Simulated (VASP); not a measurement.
# TiO2 in VASP: relaxation of the atoms with PBEsol

Aim: the relaxation of the atoms of TiO2 with PBEsol.

Program: VASP 6.6.1. These are calculated values, not measurements. Logs are shortened: lines on timing, memory, paths and dates and some standing lists are left out, and cuts for length are marked.

## (1) The cell of the first run

The cell holds a slab with vacuum, 12 atoms: a = 2.939 Å, b = 6.492 Å, c = 20.786 Å, α = 90.00°, β = 90.00°, γ = 90.00°.

## (2) Relaxation of the atoms, PBEsol

The input, INCAR:

```
SYSTEM = TiO2
PREC = Accurate ; ENCUT = 520
EDIFF = 1E-7 ; ISMEAR = 0
SIGMA = 0.05 ; LREAL = .FALSE.
LASPH = .TRUE. ; NELM = 100
ALGO = Normal ; ISIF = 2
LWAVE = .FALSE. ; LCHARG = .FALSE.
LDIPOL = .TRUE. ; IDIPOL = 3
DIPOL = 0.5 0.5 0.500 ; GGA = PS
IBRION = 2 ; NSW = 80
EDIFFG = -0.02 ; KPAR = 4
```

The input, KPOINTS:

```
regular mesh
0
G
  9 4 1
  0 0 0
```

The input, POSCAR:

```
TiO2
1.0
    2.9392264234      0.0000000000      0.0000000000
    0.0000000000      6.4924689584      0.0000000000
    0.0000000000      0.0000000000     20.7859572802
O Ti
8 4
Direct
    0.0000000000      0.0000000000      0.3608205241
    0.5000000000      0.3044100929      0.4219127983
    0.5000000000      0.6955899071      0.4219127983
    0.0000000000      0.0000000000      0.4830050724
    0.0000000000      0.5000000000      0.5169949276
    0.5000000000      0.8044100929      0.5780872017
    0.5000000000      0.1955899071      0.5780872017
    0.0000000000      0.5000000000      0.6391794759
    0.0000000000      0.5000000000      0.4219127983
    0.5000000000      0.0000000000      0.4219127983
    0.0000000000      0.0000000000      0.5780872017
    0.5000000000      0.5000000000      0.5780872017
```

Potentials or basis: VASP PAW PBE potentials, release 64 (O, Ti_sv).

The run is started by

```sh
cat potpaw_PBE.64/O/POTCAR potpaw_PBE.64/Ti_sv/POTCAR > POTCAR
mpirun -np 4 vasp_std > vasp.out
```

OUTCAR:

```text
SYSTEM = TiO2
   PREC = Accurate
   ENCUT = 520
   EDIFF = 1E-7
   ISMEAR = 0
   LREAL = .FALSE.
   LASPH = .TRUE.
   NELM = 100
   ISIF = 2
   GGA = PS
   IBRION = 2
   NSW = 80
   EDIFFG = -0.02

 ion  position               nearest neighbor table
   1  0.000  0.000  0.361-  10 1.94  10 1.94
   2  0.500  0.304  0.422-   9 1.94   9 1.94  10 1.98
   3  0.500  0.696  0.422-   9 1.94   9 1.94  10 1.98
   4  0.000  0.000  0.483-  10 1.94  10 1.94  11 1.98
   5  0.000  0.500  0.517-  12 1.94  12 1.94   9 1.98
   6  0.500  0.804  0.578-  11 1.94  11 1.94  12 1.98
   7  0.500  0.196  0.578-  11 1.94  11 1.94  12 1.98
   8  0.000  0.500  0.639-  12 1.94  12 1.94
   9  0.000  0.500  0.422-   2 1.94   3 1.94   2 1.94   3 1.94   5 1.98
  10  0.500  0.000  0.422-   4 1.94   4 1.94   1 1.94   1 1.94   3 1.98   2 1.98
  11  0.000  0.000  0.578-   6 1.94   7 1.94   6 1.94   7 1.94   4 1.98
  12  0.500  0.500  0.578-   5 1.94   5 1.94   8 1.94   8 1.94   7 1.98   6 1.98

  LATTYP: Found a simple orthorhombic cell.
 ALAT       =     2.9392264234
 B/A-ratio  =     2.2089039846
 C/A-ratio  =     7.0719142679

  Lattice vectors:

 A1 = (   2.9392264234,   0.0000000000,   0.0000000000)
 A2 = (   0.0000000000,   6.4924689584,   0.0000000000)
 A3 = (   0.0000000000,   0.0000000000,  20.7859572802)

Analysis of symmetry for initial positions (statically):
=====================================================================
 Subroutine PRICEL returns:
 Original cell was already a primitive cell.

 Routine SETGRP: Setting up the symmetry group for a
 simple orthorhombic supercell.

 Subroutine GETGRP returns: Found  8 space group operations
 (whereof  4 operations were pure point group operations)
 out of a pool of  8 trial point group operations.

The static configuration has the point symmetry C_2v.
 The point group associated with its full space group is D_2h.

Analysis of symmetry for dynamics (positions and initial velocities):
=====================================================================
 Subroutine PRICEL returns:
 Original cell was already a primitive cell.

 Routine SETGRP: Setting up the symmetry group for a
 simple orthorhombic supercell.

 Subroutine GETGRP returns: Found  8 space group operations
 (whereof  4 operations were pure point group operations)
 out of a pool of  8 trial point group operations.

The dynamic configuration has the point symmetry C_2v.
 The point group associated with its full space group is D_2h.

 Subroutine INISYM returns: Found  8 space group operations
 (whereof  4 operations are pure point group operations),
 and found     1 'primitive' translations

----------------------------------------------------------------------------------------

                                     Primitive cell

  volume of cell :     396.6550

  direct lattice vectors                    reciprocal lattice vectors
     2.939226423  0.000000000  0.000000000     0.340225575  0.000000000  0.000000000
     0.000000000  6.492468958  0.000000000     0.000000000  0.154024610  0.000000000
     0.000000000  0.000000000 20.785957280     0.000000000  0.000000000  0.048109403

  length of vectors
     2.939226423  6.492468958 20.785957280     0.340225575  0.154024610  0.048109403

  position of ions in fractional coordinates (direct lattice)
     0.000000000  0.000000000  0.360820524
     0.500000000  0.304410093  0.421912798
     0.500000000  0.695589907  0.421912798
     0.000000000  0.000000000  0.483005072
     0.000000000  0.500000000  0.516994928
     0.500000000  0.804410093  0.578087202
     0.500000000  0.195589907  0.578087202
     0.000000000  0.500000000  0.639179476
     0.000000000  0.500000000  0.421912798
     0.500000000  0.000000000  0.421912798
     0.000000000  0.000000000  0.578087202
     0.500000000  0.500000000  0.578087202

  ion indices of the primitive-cell ions
   primitive index   ion index
                 1           1
                 2           2
[... 40 lines left out ...]
  0.111111  0.000000  0.000000      2.000000
  0.222222  0.000000  0.000000      2.000000
  0.333333  0.000000  0.000000      2.000000
  0.444444  0.000000  0.000000      2.000000
  0.000000  0.250000  0.000000      2.000000
  0.111111  0.250000  0.000000      4.000000
  0.222222  0.250000  0.000000      4.000000
  0.333333  0.250000  0.000000      4.000000
  0.444444  0.250000  0.000000      4.000000
  0.000000  0.500000  0.000000      1.000000
  0.111111  0.500000  0.000000      2.000000
  0.222222  0.500000  0.000000      2.000000
  0.333333  0.500000  0.000000      2.000000
  0.444444  0.500000  0.000000      2.000000
   k-points           NKPTS =     15   k-points in BZ     NKDIM =     15   number of bands    NBANDS=     57
   number of dos      NEDOS =    301   number of ions     NIONS =     12
   total plane-waves  NPLWV = 184320
   dimension x,y,z NGX =    24 NGY =   48 NGZ =  160
   dimension x,y,z NGXF=    48 NGYF=   96 NGZF=  320
   ions per type =               8   4
   NGX,Y,Z   is equivalent  to a cutoff of  13.57, 12.29, 12.80 a.u.
   NGXF,Y,Z  is equivalent  to a cutoff of  27.15, 24.58, 25.59 a.u.
 SYSTEM =  TiO2
   PREC   = accura    normal or accurate (medium, high low for compatibility)
   ISTART =      0    job   : 0-new  1-cont  2-samecut
   ICHARG =      2    charge: 1-file 2-atom 10-const
   ISPIN  =      1    spin polarized calculation?
   LNONCOLLINEAR =      F non collinear calculations
   LSORBIT =      F    spin-orbit coupling
   LASPH  =      T    aspherical Exc in radial PAW
   ENCUT  =  520.0 eV  38.22 Ry    6.18 a.u.   5.47 12.07 38.65*2*pi/ulx,y,z
   NELM   =    100;   NELMIN=  2; NELMDL= -5     # of ELM steps
   EDIFF  = 0.1E-06   stopping-criterion for ELM
   LREAL  =      F    real-space projection
   EDIFFG = -.2E-01   stopping-criterion for IOM
   NSW    =     80    number of steps for IOM
   IBRION =      2    ionic relax: 0-MD 1-quasi-New 2-CG
   NFREE  =      1    steps in history (QN), initial steepest desc. (CG)
   ISIF   =      2    stress and relaxation
   ISYM   =      2    0-nonsym 1-usesym 2-fastsym
   POTIM  = 0.5000    time-step for ionic-motion
   TEBEG  =    0.0;   TEEND  =   0.0 temperature during run
   PSTRESS=    0.0 pullay stress
   NELECT =      96.0000    total number of electrons
   NUPDOWN=      -1.0000    fix difference up-down
   EMIN   =  10.00;   EMAX   =-10.00  energy-range for DOS
   EFERMI =   0.00;   METHOD = LEGACY
   ISMEAR =     0;   SIGMA  =   0.05  broadening in eV -4-tet -1-fermi 0-gaus
   EFERMI_NEDOS =   21; number of points for ismear=-14 and -15
   IALGO  =     38    algorithm
   IMIX   =      4    mixing-type and parameters
     AMIX     =   0.40;   BMIX     =  1.00
     AMIX_MAG =   1.60;   BMIX_MAG =  1.00
  volume/ion in A,a.u.               =      33.05       223.06
  Fermi-wavevector in a.u.,A,eV,Ry     =   1.020221  1.927938 14.161636  1.040851
  Thomas-Fermi vector in A             =   2.153778
   LORBIT       =      0    0 simple, 1 ext, 2 COOP (PROOUT), +10 PAW based schemes
   GGA     = PS    functional components
   LHFCALC =     F    Hartree Fock is set to
   AEXX    =    0.0000 exact exchange contribution
   IVDW    =     0    specifies the selected vdW correction
   LEPSILON=     F    determine dielectric tensor
   LRPA    =     F    only Hartree local field effects (RPA)
 conjugate gradient relaxation of ions
 non-spin polarized calculation
 Gauss-broadening in eV      SIGMA  =   0.05
  energy-cutoff  :      520.00
  volume of cell :      396.66
 maximum number of plane-waves:     10727
 NGX is ok and might be reduce to    24

--------------------------------------- Ionic step        1  -------------------------------------------

 number of electron      95.9999977 magnetization

 Free energy of the ion-electron system (eV)
  ---------------------------------------------------
  ext. energy  EPLUGINS =         0.00000000
  ---------------------------------------------------
  free energy    TOTEN  =      -108.84306290 eV

  energy without entropy =     -108.84306290  energy(sigma->0) =     -108.84306290

------------------------ aborting loop because EDIFF is reached ----------------------------------------

  FORCE on cell =-STRESS in cart. coord.  units (eV):
  Direction    XX          YY          ZZ          XY          YZ          ZX
  --------------------------------------------------------------------------------------
  -------------------------------------------------------------------------------------
  Total       -6.4164126      2.9699612     -8.3247476      0.0000000      0.0000000      0.0000000
  in kB      -25.9173093     11.9963301    -33.6254964      0.0000000      0.0000000      0.0000000
  external PRESSURE =     -15.8488252 kB  Pullay stress =       0.0000000 kB
[... 119 lines left out ...]
  FREE ENERGIE OF THE ION-ELECTRON SYSTEM (eV)
  ---------------------------------------------------
  free  energy   TOTEN  =      -110.5577811096 eV

  energy  without entropy=     -110.5577811096  energy(sigma->0) =     -110.55778111

 dipolmoment           0.000000      0.000000      0.000000 electrons x Angstroem

[... ionic steps 4 to 20 ...]

--------------------------------------- Ionic step       21  -------------------------------------------

 number of electron      95.9999973 magnetization

------------------------ aborting loop because EDIFF is reached ----------------------------------------
[... 87 lines left out ...]
--------------------------------------- Ionic step       23  -------------------------------------------

 number of electron      95.9999972 magnetization

 dipolmoment           0.000000      0.000000     -0.000000 electrons x Angstroem

 Free energy of the ion-electron system (eV)
  ---------------------------------------------------
  ext. energy  EPLUGINS =         0.00000000
  ---------------------------------------------------
  free energy    TOTEN  =      -111.16164219 eV

  energy without entropy =     -111.16164219  energy(sigma->0) =     -111.16164219

 E-fermi :  -3.4366     XC(G=0):  -4.2481

 val. band max:       -3.7291879277   @ k =   0.0000   0.0000   0.0000
 cond. band min:      -1.3647123094   @ k =   0.0000   0.0000   0.0000
 fundamental gap:      2.3644756183
 Fermi energy:        -3.4366150224

 k-point     1 :       0.0000    0.0000    0.0000
  band No.  band energies     occupation
      1     -59.9087      2.00000
      2     -59.9083      2.00000
      3     -59.7043      2.00000
      4     -59.7042      2.00000
      5     -36.3973      2.00000
      6     -36.3930      2.00000
[... 889 lines left out ...]
     56      -0.0521      0.00000
     57       0.5809      0.00000

------------------------ aborting loop because EDIFF is reached ----------------------------------------

 vacuum level on the upper side and lower side of the slab       (xc-potential included)        -0.007        -0.007

  FORCE on cell =-STRESS in cart. coord.  units (eV):
  Direction    XX          YY          ZZ          XY          YZ          ZX
  --------------------------------------------------------------------------------------
  -------------------------------------------------------------------------------------
  Total       -3.2347701     -4.0323932     -0.4419655      0.0000000      0.0000000      0.0000000
  in kB      -13.0659517    -16.2877277     -1.7851964      0.0000000      0.0000000      0.0000000
  external PRESSURE =     -10.3796253 kB  Pullay stress =       0.0000000 kB
[... 27 lines left out ...]
  FREE ENERGIE OF THE ION-ELECTRON SYSTEM (eV)
  ---------------------------------------------------
  free  energy   TOTEN  =      -111.1616421880 eV

  energy  without entropy=     -111.1616421880  energy(sigma->0) =     -111.16164219

 reached required accuracy - stopping structural energy minimisation

 vacuum level on the upper side and lower side of the slab         3.810         3.810
```

Run time: 65 min. Hardware: 4 MPI ranks of Intel Xeon Platinum 8259CL at 2.50GHz (Skylake/Cascade Lake), shared host; peak memory 0.65 GiB.

Results:

```yaml
Free_energy: -111.1616 eV
Energy_gained_by_relaxing: 193.2 meV/atom
Ionic_steps: 23
Largest_force_after_relaxing: 0.018 eV/Å
Band_gap_on_the_k_mesh: 2.36 eV
```

Forces in eV/Å, atoms in the order of the input:
```
O    0.000  0.000  0.018
O    0.000 -0.010  0.006
O    0.000  0.010  0.006
O    0.000  0.000  0.006
O    0.000  0.000 -0.006
O    0.000 -0.010 -0.006
O    0.000  0.010 -0.006
O    0.000  0.000 -0.018
Ti   0.000  0.000  0.015
Ti   0.000  0.000  0.010
Ti   0.000  0.000 -0.015
Ti   0.000  0.000 -0.010
```

Step by step:
| step | energy change (eV) | largest force (eV/Å) | pressure (GPa) |
| --- | --- | --- | --- |
| 1 | 0.0000 | 4.0938 | -1.58 |
| 2 | -1.1464 | 4.2195 | 3.48 |
| 3 | -1.7147 | 1.5758 | 0.81 |
| 4 | -1.9789 | 1.8513 | 1.47 |
| 5 | -1.9935 | 1.6079 | 1.32 |
| 6 | -2.0727 | 1.0058 | 0.46 |
| 7 | -2.0980 | 0.6461 | 0.70 |
| 8 | -2.1951 | 0.4799 | 0.36 |
| 9 | -2.2359 | 0.4144 | -0.01 |
| 10 | -2.2810 | 0.2290 | -0.38 |
| 11 | -2.2862 | 0.4240 | -0.53 |
| 12 | -2.2908 | 0.5096 | -1.22 |
| 13 | -2.2991 | 0.1692 | -0.92 |
| 14 | -2.3049 | 0.1356 | -1.07 |
| 15 | -2.3051 | 0.1414 | -1.11 |
| 16 | -2.3105 | 0.1455 | -1.04 |
| 17 | -2.3120 | 0.2175 | -0.98 |
| 18 | -2.3151 | 0.1542 | -1.00 |
| 19 | -2.3182 | 0.0684 | -1.05 |
| 20 | -2.3184 | 0.0249 | -1.06 |
| 21 | -2.3185 | 0.0379 | -1.06 |
| 22 | -2.3186 | 0.0257 | -1.05 |
| 23 | -2.3186 | 0.0179 | -1.04 |

Final structure:
```
O Ti
1.0
     2.93923    0.00000    0.00000
     0.00000    6.49247    0.00000
     0.00000    0.00000   20.78596
O Ti
8 4
Direct
  0.00000 0.00000 0.35596
  0.50000 0.30960 0.41648
  0.50000 0.69040 0.41648
  0.00000 0.00000 0.47969
  0.00000 0.50000 0.52031
  0.50000 0.80960 0.58352
  0.50000 0.19040 0.58352
  0.00000 0.50000 0.64404
  0.00000 0.50000 0.43499
  0.50000 0.00000 0.40699
  0.00000 0.00000 0.56501
  0.50000 0.50000 0.59301
```

Caveat: the PAW data sets were made with another functional, which shifts forces and pressure a little.
